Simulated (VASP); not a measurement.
# Ga4As3P (P-4m2) in VASP: settings compared, part 2 of 3

VASP 6.6.1. The steps go on from the part before.

### Step 3. Single point, PBE

This run uses another cell than the first one, of 22.09 Å³/atom.

Input file INCAR:

```
ALGO     = Normal         # electronic algorithm
EDIFF    = 1E-6           # SCF threshold, eV
ENCUT    = 500            # plane-wave cutoff, eV
GGA      = PE             # functional
GGA_COMPAT= F            
ISIF     = 2              # what is computed and relaxed
ISMEAR   = -1             # smearing method
LASPH    = T              # aspherical terms in the spheres
LCHARG   = T              # write CHGCAR
LELF     = T              # ELF
LREAL    = F              # projectors in reciprocal space
LVHAR    = T            
LWAVE    = F              # write WAVECAR
NBANDS   = 46             # bands
NELM     = 120            # most SCF steps
PREC     = Accurate       # precision mode
SIGMA    = 0.02           # smearing width, eV
```

Input file KPOINTS:

```
k-points
0
Gamma
  6 6 2
```

Input file POSCAR:

```
Ga4As3P
1.0
    3.9706267320      0.0000000000      0.0000000000
    0.0000000000      3.9706267320      0.0000000000
    0.0000000000      0.0000000000     11.2099046173
P Ga As
1 4 3
Direct
    0.0000000000      0.0000000000      0.0000000000
    0.0000000000      0.5000000000      0.8814179681
    0.5000000000      0.0000000000      0.6272124747
    0.0000000000      0.5000000000      0.3727875253
    0.5000000000      0.0000000000      0.1185820319
    0.5000000000      0.5000000000      0.7542327629
    0.0000000000      0.0000000000      0.5000000000
    0.5000000000      0.5000000000      0.2457672371
```

Potentials or basis: VASP PAW PBE potentials, release 64 (P, Ga_d, As).

On the command line:

```bash
$ cat potpaw_PBE.64/P/POTCAR potpaw_PBE.64/Ga_d/POTCAR potpaw_PBE.64/As/POTCAR > POTCAR
$ mpirun -np 1 vasp_std > vasp.out
```

OUTCAR:

```text
EDIFF = 1E-6
   ENCUT = 500
   GGA = PE
   ISIF = 2
   ISMEAR = -1
   LASPH = T
   LREAL = F
   NELM = 120
   PREC = Accurate

 ion  position               nearest neighbor table
   1  0.000  0.000  0.000-   2 2.39   5 2.39   2 2.39   5 2.39
   2  0.000  0.500  0.881-   1 2.39   1 2.39   6 2.44   6 2.44
   3  0.500  0.000  0.627-   6 2.44   6 2.44   7 2.44   7 2.44
   4  0.000  0.500  0.373-   8 2.44   8 2.44   7 2.44   7 2.44
   5  0.500  0.000  0.119-   1 2.39   1 2.39   8 2.44   8 2.44
   6  0.500  0.500  0.754-   3 2.44   3 2.44   2 2.44   2 2.44
   7  0.000  0.000  0.500-   3 2.44   4 2.44   4 2.44   3 2.44
   8  0.500  0.500  0.246-   4 2.44   4 2.44   5 2.44   5 2.44

  LATTYP: Found a simple tetragonal cell.
 ALAT       =     3.9706267320
 C/A-ratio  =     2.8232078646

  Lattice vectors:

 A1 = (   3.9706267320,   0.0000000000,   0.0000000000)
 A2 = (   0.0000000000,   3.9706267320,   0.0000000000)
 A3 = (   0.0000000000,   0.0000000000,  11.2099046173)

Analysis of symmetry for initial positions (statically):
=====================================================================
 Subroutine PRICEL returns:
 Original cell was already a primitive cell.

 Routine SETGRP: Setting up the symmetry group for a
 simple tetragonal supercell.

 Subroutine GETGRP returns: Found  8 space group operations
 (whereof  8 operations were pure point group operations)
 out of a pool of 16 trial point group operations.

The static configuration has the point symmetry D_2d.

Analysis of symmetry for dynamics (positions and initial velocities):
=====================================================================
 Subroutine PRICEL returns:
 Original cell was already a primitive cell.

 Routine SETGRP: Setting up the symmetry group for a
 simple tetragonal supercell.
[... 132 lines left out ...]
     AMIX_MAG =   1.60;   BMIX_MAG =  1.00
  volume/ion in A,a.u.               =      22.09       149.08
  Fermi-wavevector in a.u.,A,eV,Ry     =   1.213610  2.293389 20.039315  1.472848
  Thomas-Fermi vector in A             =   2.349056
   LORBIT       =      0    0 simple, 1 ext, 2 COOP (PROOUT), +10 PAW based schemes
   GGA     = PE    functional components
   LHFCALC =     F    Hartree Fock is set to
   AEXX    =    0.0000 exact exchange contribution
   IVDW    =     0    specifies the selected vdW correction
   LEPSILON=     F    determine dielectric tensor
   LRPA    =     F    only Hartree local field effects (RPA)
 non-spin polarized calculation
  energy-cutoff  :      500.00
  volume of cell :      176.73
 maximum number of plane-waves:      4524
 NGX is ok and might be reduce to    30
   NGX = 15   NGY = 15   NGZ = 41

 number of electron      71.9999973 magnetization

 Free energy of the ion-electron system (eV)
  ---------------------------------------------------
  ext. energy  EPLUGINS =         0.00000000
  ---------------------------------------------------
  free energy    TOTEN  =       -33.80632030 eV

  energy without entropy =      -33.80632030  energy(sigma->0) =      -33.80632030

 E-fermi :   4.4686     XC(G=0):  -9.6267

 val. band max:        4.0776146293   @ k =   0.0000   0.0000   0.0000
 cond. band min:       4.8465805461   @ k =   0.0000   0.0000   0.0000
 fundamental gap:      0.7689659168
 Fermi energy:         4.4686178773

 k-point     1 :       0.0000    0.0000    0.0000
  band No.  band energies     occupation
      1     -10.7982      2.00000
      2     -10.7486      2.00000
      3     -10.7451      2.00000
      4     -10.6950      2.00000
      5     -10.6950      2.00000
      6     -10.6826      2.00000
[... 969 lines left out ...]
     45      12.1686      0.00000
     46      12.3348      0.00000

------------------------ aborting loop because EDIFF is reached ----------------------------------------

  FORCE on cell =-STRESS in cart. coord.  units (eV):
  Direction    XX          YY          ZZ          XY          YZ          ZX
  --------------------------------------------------------------------------------------
  -------------------------------------------------------------------------------------
  Total        3.1503347      3.1503347      3.1062221      0.0000000      0.0000000      0.0000000
  in kB       28.5592793     28.5592793     28.1593772      0.0000000      0.0000000      0.0000000
  external PRESSURE =      28.4259786 kB  Pullay stress =       0.0000000 kB

 VOLUME and BASIS-vectors are now :
 -----------------------------------------------------------------------------
  energy-cutoff  :      500.00
  volume of cell :      176.73
      direct lattice vectors                 reciprocal lattice vectors
     3.970626732  0.000000000  0.000000000     0.251849410  0.000000000  0.000000000
     0.000000000  3.970626732  0.000000000     0.000000000  0.251849410  0.000000000
     0.000000000  0.000000000 11.209904617     0.000000000  0.000000000  0.089206825

 POSITION                                       TOTAL-FORCE (eV/Angst)
 -----------------------------------------------------------------------------------
      0.00000      0.00000      0.00000         0.000000      0.000000      0.000000
      0.00000      1.98531      9.88061         0.000000      0.000000      0.070089
      1.98531      0.00000      7.03099         0.000000      0.000000      0.001890
      0.00000      1.98531      4.17891         0.000000      0.000000     -0.001890
      1.98531      0.00000      1.32929        -0.000000      0.000000     -0.070089
      1.98531      1.98531      8.45488         0.000000      0.000000      0.006184
      0.00000      0.00000      5.60495         0.000000      0.000000      0.000000
      1.98531      1.98531      2.75503        -0.000000     -0.000000     -0.006184
 -----------------------------------------------------------------------------------
    total drift:                                0.000000      0.000000      0.000000

  FREE ENERGIE OF THE ION-ELECTRON SYSTEM (eV)
  ---------------------------------------------------
  free  energy   TOTEN  =       -33.8063203026 eV

  energy  without entropy=      -33.8063203024  energy(sigma->0) =      -33.80632030
```

OSZICAR:

```text
N       E                     dE             d eps       ncg     rms          rms(c)
DAV:   1     0.634453553029E+03    0.63445E+03   -0.31943E+04  1964   0.221E+03
DAV:   2     0.695447862147E+02   -0.56491E+03   -0.54372E+03  1960   0.595E+02
DAV:   3    -0.283990473010E+02   -0.97944E+02   -0.94201E+02  2140   0.170E+02
DAV:   4    -0.343843301282E+02   -0.59853E+01   -0.59440E+01  2276   0.420E+01
DAV:   5    -0.345499243969E+02   -0.16559E+00   -0.16537E+00  2276   0.709E+00    0.659E+00
DAV:   6    -0.338753229428E+02    0.67460E+00   -0.12578E+00  2600   0.120E+01    0.382E+00
DAV:   7    -0.338035861087E+02    0.71737E-01   -0.70042E-01  2212   0.354E+00    0.128E+00
DAV:   8    -0.338053576117E+02   -0.17715E-02   -0.12852E-01  2364   0.425E+00    0.226E-01
DAV:   9    -0.338055340244E+02   -0.17641E-03   -0.16088E-02  2216   0.229E+00    0.942E-02
DAV:  10    -0.338058861749E+02   -0.35215E-03   -0.31216E-03  2440   0.806E-01    0.611E-02
DAV:  11    -0.338062453693E+02   -0.35919E-03   -0.96885E-04  2236   0.266E-01    0.210E-02
DAV:  12    -0.338063098452E+02   -0.64476E-04   -0.16987E-04  2136   0.920E-02    0.126E-02
DAV:  13    -0.338063187975E+02   -0.89523E-05   -0.27046E-05  2112   0.115E-01    0.600E-03
DAV:  14    -0.338063200866E+02   -0.12891E-05   -0.72427E-06  2308   0.441E-02    0.150E-03
DAV:  15    -0.338063203026E+02   -0.21596E-06   -0.72125E-07  1284   0.116E-02
   1 F= -.33806320E+02 E0= -.33806320E+02  d E =-.156109E-09
```

Wall time 2.4 min (1 thread of Intel Xeon 6975P-C (Granite Rapids), shared host); peak memory 0.31 GiB.

What came out:

```yaml
Free_energy: -33.8063 eV
Pressure: 2.8 GPa
Largest_force: 0.070 eV/Å
Band_gap_on_the_k_mesh: 0.77 eV
```

Forces on the atoms (eV/Å):
```
P    0.000  0.000  0.000
Ga   0.000  0.000  0.070
Ga   0.000  0.000  0.002
Ga   0.000  0.000 -0.002
Ga   0.000  0.000 -0.070
As   0.000  0.000  0.006
As   0.000  0.000  0.000
As   0.000  0.000 -0.006
```

Levels at points of the mesh, in eV from the valence-band top:
| k point | band 34 | band 35 | band 36 | band 37 | band 38 | band 39 |
| --- | --- | --- | --- | --- | --- | --- |
| (0.00, 0.00, 0.00) | -0.02 | 0.00 | 0.00 | 0.77 | 1.48 | 1.52 |
| (0.50, 0.00, 0.00) | -1.10 | -1.05 | -1.01 | 1.12 | 1.12 | 2.66 |
| (0.50, 0.50, 0.00) | -2.67 | -2.67 | -2.62 | 1.38 | 1.62 | 1.69 |
| (0.00, 0.00, 0.50) | -0.76 | -0.55 | -0.55 | 1.37 | 1.50 | 2.26 |
| (0.50, 0.00, 0.50) | -1.07 | -1.05 | -1.05 | 2.03 | 2.22 | 2.22 |
| (0.50, 0.50, 0.50) | -3.08 | -3.00 | -2.98 | 2.43 | 2.57 | 2.63 |

Caveat: semilocal functionals underestimate gaps, and a narrow one can read as zero. A k mesh can miss the band edges.

### Step 4. Single point, PBE

This run uses another cell than the first one, of 22.95 Å³/atom.

Input file INCAR:

```
PREC = Accurate ; ENCUT = 500
EDIFF = 1E-6 ; ISMEAR = -1
SIGMA = 0.02 ; LREAL = False
LASPH = True ; NELM = 120
ALGO = Normal ; ISIF = 2
LWAVE = False ; LCHARG = False
GGA = PE ; NBANDS = 46
GGA_COMPAT = False
```

Input file KPOINTS:

```
Automatic mesh
0
Gamma
  6 6 2
```

Input file POSCAR:

```
Ga4As3P
1.0
    4.0220625088      0.0000000000      0.0000000000
    0.0000000000      4.0220625088      0.0000000000
    0.0000000000      0.0000000000     11.3478851098
P Ga As
1 4 3
Direct
    0.0000000000      0.0000000000      0.0000000000
    0.0000000000      0.5000000000      0.8818425873
    0.5000000000      0.0000000000      0.6273974467
    0.0000000000      0.5000000000      0.3726025533
    0.5000000000      0.0000000000      0.1181574127
    0.5000000000      0.5000000000      0.7545718592
    0.0000000000      0.0000000000      0.5000000000
    0.5000000000      0.5000000000      0.2454281408
```

On the command line:

```bash
$ cat potpaw_PBE.64/P/POTCAR potpaw_PBE.64/Ga_d/POTCAR potpaw_PBE.64/As/POTCAR > POTCAR
$ mpirun -np 1 vasp_std > vasp.out
```

It took 1.9 min on 1 thread of Intel Xeon 6975P-C (Granite Rapids), shared host; peak memory 0.32 GiB.

Results (log left out):

```
Free energy            : -33.8687 eV
Pressure               : 0.1 GPa
Largest force          : 0.013 eV/Å
Band gap on the k mesh : 0.48 eV
```

Forces in eV/Å, atoms in the order of the input:
```
P    0.000  0.000  0.000
Ga   0.000  0.000  0.013
Ga   0.000  0.000  0.001
Ga   0.000  0.000 -0.001
Ga   0.000  0.000 -0.013
As   0.000  0.000  0.001
As   0.000  0.000  0.000
As   0.000  0.000 -0.001
```

Levels at points of the mesh, in eV from the valence-band top:
| k point | band 34 | band 35 | band 36 | band 37 | band 38 | band 39 |
| --- | --- | --- | --- | --- | --- | --- |
| (0.00, 0.00, 0.00) | -0.02 | 0.00 | 0.00 | 0.48 | 1.53 | 1.55 |
| (0.50, 0.00, 0.00) | -1.04 | -0.99 | -0.96 | 1.01 | 1.01 | 2.57 |
| (0.50, 0.50, 0.00) | -2.54 | -2.54 | -2.49 | 1.45 | 1.70 | 1.71 |
| (0.00, 0.00, 0.50) | -0.72 | -0.51 | -0.51 | 1.40 | 1.55 | 2.15 |
| (0.50, 0.00, 0.50) | -1.01 | -0.99 | -0.99 | 1.91 | 2.10 | 2.10 |
| (0.50, 0.50, 0.50) | -2.93 | -2.84 | -2.82 | 2.45 | 2.60 | 2.65 |

Caveat: semilocal functionals underestimate gaps, and a narrow one can read as zero.

(Continued in part 3 of 3.)
